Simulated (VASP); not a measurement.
Input of a VASP 6.6.1 run:

The input INCAR:

```
SYSTEM = Ba8Zr3Sn5O24
ALGO = Normal ; EDIFF = 1E-6
ENCUT = 600 ; GGA = PE
GGA_COMPAT = .FALSE. ; ISIF = 2
ISMEAR = -1 ; LASPH = .TRUE.
LCHARG = .FALSE. ; LREAL = Auto
LWAVE = .FALSE. ; NBANDS = 191
NELM = 120 ; PREC = Accurate
SIGMA = 0.05
```

Contents of KPOINTS:

```
k-points
0
G
  1 1 1
  0 0 0
```

Contents of POSCAR:

```
Ba8Zr3Sn5O24
1.0
    8.2973550000      0.0000000000      0.0000000000
    0.0000000000      8.2973550000      0.0000000000
    0.0000000000      0.0000000000      8.2973550000
Ba Sn Zr O
8 5 3 24
Direct
    0.0052340000      0.9905830000      0.9987940000
    0.0089860000      0.0104940000      0.4967690000
    0.9886120000      0.5071300000      0.0065030000
    0.9849550000      0.5046710000      0.5171740000
    0.4969500000      0.9856400000      0.9996060000
    0.5050390000      0.0092410000      0.4964620000
    0.4961410000      0.5081890000      0.0070570000
    0.4947880000      0.4863790000      0.5004830000
    0.2418220000      0.2505250000      0.2466980000
    0.2403420000      0.2570180000      0.7637320000
    0.2575870000      0.7561880000      0.7674750000
    0.7508660000      0.2430320000      0.2589780000
    0.7492480000      0.7439120000      0.2474770000
    0.2522500000      0.7423190000      0.2672980000
    0.7358440000      0.2467630000      0.7628980000
    0.7562830000      0.7506080000      0.7474120000
    0.2713650000      0.2121080000      0.0060830000
    0.2246460000      0.2822410000      0.5104630000
    0.2393590000      0.7664290000      0.0127650000
    0.2590140000      0.7379870000      0.5142070000
    0.7168080000      0.2574480000      0.0148710000
    0.7592060000      0.2424140000      0.5076060000
    0.7614460000      0.7383270000      0.9960470000
    0.7448220000      0.7725830000      0.5015090000
    0.9964870000      0.2461700000      0.2225360000
    0.9962240000      0.2753240000      0.7738800000
    0.9985780000      0.7461930000      0.2539390000
    0.9967070000      0.7346630000      0.7546860000
    0.4935750000      0.2641710000      0.2898480000
    0.4980050000      0.2482950000      0.7409680000
    0.5042120000      0.7265040000      0.2447180000
    0.5002760000      0.7812540000      0.7700420000
    0.2394000000      0.9939780000      0.2582500000
    0.2252730000      0.0132320000      0.7561270000
    0.2473910000      0.4926970000      0.2421330000
    0.2735230000      0.5116380000      0.7932740000
    0.7193670000      0.9999620000      0.2635060000
    0.7760090000      0.0009020000      0.7592240000
    0.7507660000      0.4888520000      0.2836150000
    0.7512910000      0.4965680000      0.7580940000
```

Potentials or basis: VASP PAW PBE potentials, release 64 (Ba_sv, Sn_d, Zr_sv, O).

The run is started by

```sh
$ cat potpaw_PBE.64/Ba_sv/POTCAR potpaw_PBE.64/Sn_d/POTCAR potpaw_PBE.64/Zr_sv/POTCAR potpaw_PBE.64/O/POTCAR > POTCAR
$ mpirun -np 1 vasp_gam > vasp.out
```

Task: What does it give for the band gap on the k mesh?

Result: 2.84 eV.

Task: What does it give for the largest force?

Result: 1.765 eV/Å.

Task: Estimate the pressure.

Result: 7.4 GPa.

Stress tensor (GPa, compression positive):
```
 7.35 -0.47  0.04
-0.47  7.62  0.70
 0.04  0.70  7.25
```

Caveat: the k points lie up to 0.76 Å⁻¹ apart; spin-orbit coupling is left out, which moves the levels of the heavy elements; forces of over 1 eV/Å act on the atoms, so gaps and moduli don't describe the material at rest. A k mesh can miss the band edges.

Time and hardware: the PBE single point behind this (40 atoms in its input) took 6.8 min of wall time on one MPI rank of Intel Xeon (Emerald Rapids). The host was shared, so the time is rough.
